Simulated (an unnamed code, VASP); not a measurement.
**Li2S in VASP and in the unnamed code**

```
Li S
1.0
     0.00000    2.83517    2.83517
     2.83517    0.00000    2.83517
     2.83517    2.83517    0.00000
Li S
2 1
Direct
  0.75882 0.75882 0.74118
  0.25000 0.25000 0.25000
  0.00000 0.00000 0.00000
```

Alike in both runs: task single point; functional PBE; k mesh 2 × 2 × 2; occupations gaussian, width 0.1 eV; no spin polarisation.

|  | VASP | unnamed code |
| --- | --- | --- |
| version | VASP 6.6.1 | unnamed code |
| potentials or method | VASP PAW PBE potentials, release 64 (Li_sv, S), cutoff 750 eV | scalar-relativistic, plane waves, PAW |
| valence electrons in the cell | 12 | 12 |

The unnamed code gave:

```
gap on the k mesh at the Fermi level (eV)                     : 3.22
least direct gap on the mesh (eV)                             : 4.23
pressure (GPa)                                                : 3.7
traceless stress, the component that is largest in VASP (GPa) : 0.16
rms of the force components (eV/Å)                            : 0.052
```

Q: Which values does VASP return?

A: gap on the k mesh at the Fermi level (eV): 3.22; least direct gap on the mesh (eV): 4.23; pressure (GPa): 3.5; traceless stress, the component that is largest in VASP (GPa): 0.17; rms of the force components (eV/Å): 0.052.

Atom by atom the forces differ by 0.000 eV/Å (rms over components). The unnamed code's warnings: force scf threshold loose, stress scf threshold loose.

The k mesh is coarse, so the values compare programs but aren't converged.

How long it took:

|  | VASP | unnamed code |
| --- | --- | --- |
| wall time | not given | 10 s |
| run on | 1 core | 1 thread |
| processor | Intel Xeon 6975P-C (Granite Rapids) | not recorded |
| launch command | `mpirun -np 1 vasp_std > vasp.out` | `dft run input.yaml --threads 1 --pin off --max-ram 1331MiB --backend cpu --events-out ev --progress --plain --runs-dir out` |

Each time is that of a single run on a shared host, so it is rough. A time includes anything else that the run computed. The unnamed code was a development build. These times show the scale of the cost.
